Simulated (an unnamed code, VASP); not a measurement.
Al in VASP and in the unnamed code

Contents of INCAR:

```
  PREC = Accurate
  ENCUT = 500
  EDIFF = 1E-6
  ISMEAR = 1
  SIGMA = 0.05
  LREAL = F
  LASPH = T
  NELM = 120
  ALGO = Normal
  ISIF = 2
  LWAVE = F
  LCHARG = T
  GGA = RE
  LELF = T
  LVHAR = T
  NBANDS = 8
  GGA_COMPAT = F
```

File KPOINTS:

```
Automatic mesh
0
Gamma
  14 14 14
```

POSCAR

```
Al
1.0
    0.0000000000      2.0248050000      2.0248050000
    2.0248050000      0.0000000000      2.0248050000
    2.0248050000      2.0248050000      0.0000000000
Al
1
Direct
    0.0000000000      0.0000000000      0.0000000000
```

Input for the unnamed code:

```yaml
crystal:
  lattice:
    bravais: fcc
    a: 4.04961
  space_group: 225
  atoms:
    - { symbol: Al, position: [0.0, 0.0, 0.0] }
  reduce_to_primitive: true
basis:
  ecutwfc: 550.0
kpoints:
  mp_grid:
    grid: [14, 14, 14]
hamiltonian:
  xc: revpbe
  pseudopotentials:
    kind: paw
scf:
  occupations:
    method: methfessel_paxton
    width: 0.05
output:
  stress: true
```

Alike in both runs: task single point; functional revPBE; k mesh 14 × 14 × 14; occupations methfessel-paxton of order 1, width 0.05 eV; no spin polarisation.

|  | VASP | unnamed code |
| --- | --- | --- |
| version | VASP 6.6.1 | unnamed code |
| potentials or method | VASP PAW PBE potentials, release 64 (Al), cutoff 500 eV | plane waves, PAW |
| valence electrons in the cell | 3 | 3 |

The unnamed code gave:

| Quantity | Value |
| --- | --- |
| pressure (GPa) | 0.4 |

Question: What did VASP give for the same quantities?

Answer: Pressure (GPa): 0.2.

VASP's potentials were made for PBE, not for revPBE.
